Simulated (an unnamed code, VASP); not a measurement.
## Nb3Sn: VASP beside the unnamed code

```
Nb Sn
1.0
     5.31914    0.00000    0.00000
     0.00000    5.31914    0.00000
     0.00000    0.00000    5.31914
Nb Sn
6 2
Direct
  0.25000 0.00000 0.50000
  0.50000 0.75000 0.00000
  0.75000 0.00000 0.50000
  0.50000 0.25000 0.00000
  0.00000 0.50000 0.75000
  0.00000 0.50000 0.25000
  0.00000 0.00000 0.00000
  0.50000 0.50000 0.50000
```

Alike in both runs: functional PBE; k mesh 8 × 8 × 8; occupations gaussian, width 0.1 eV; no spin polarisation.

The unnamed code relaxed the structure, and its values are those at the end. VASP's run is a single point on that final structure, the one shown.

|  | VASP | unnamed code |
| --- | --- | --- |
| version | VASP 6.6.1 | unnamed code |
| potentials or method | VASP PAW PBE potentials, release 64 (Nb_sv, Sn_d) | scalar-relativistic, plane waves, PAW |
| plane-wave cutoff (eV) | 590 | 420 |
| valence electrons in the cell | 106 | 106 |

```tsv
	VASP	unnamed code	unnamed code less VASP
gap on the k mesh at the Fermi level (eV)	none	none	-
pressure (GPa)	-0.2	0.0	+0.21
```

A gap of «none» marks a metal or a gap that the smearing closes.

Cost of the runs:

|  | VASP | unnamed code |
| --- | --- | --- |
| wall time | not given | 16 s |
| run on | 4 cores (one MPI rank each) | 2 threads |
| processor | Intel Xeon 6975P-C (Granite Rapids) | AMD EPYC 9R45 (Zen 5) |
| launch command | `mpirun -np 4 vasp_std > vasp.out` | `dft run input.yaml --threads 2 --pin off --max-ram 5120MiB --backend cpu --events-out ev --progress --plain --runs-dir out` |

Each run was timed once on a shared host, so it is rough. The unnamed code's time covers its whole relaxation, of 5 steps. The unnamed code was a development build. These times show the scale of the cost.
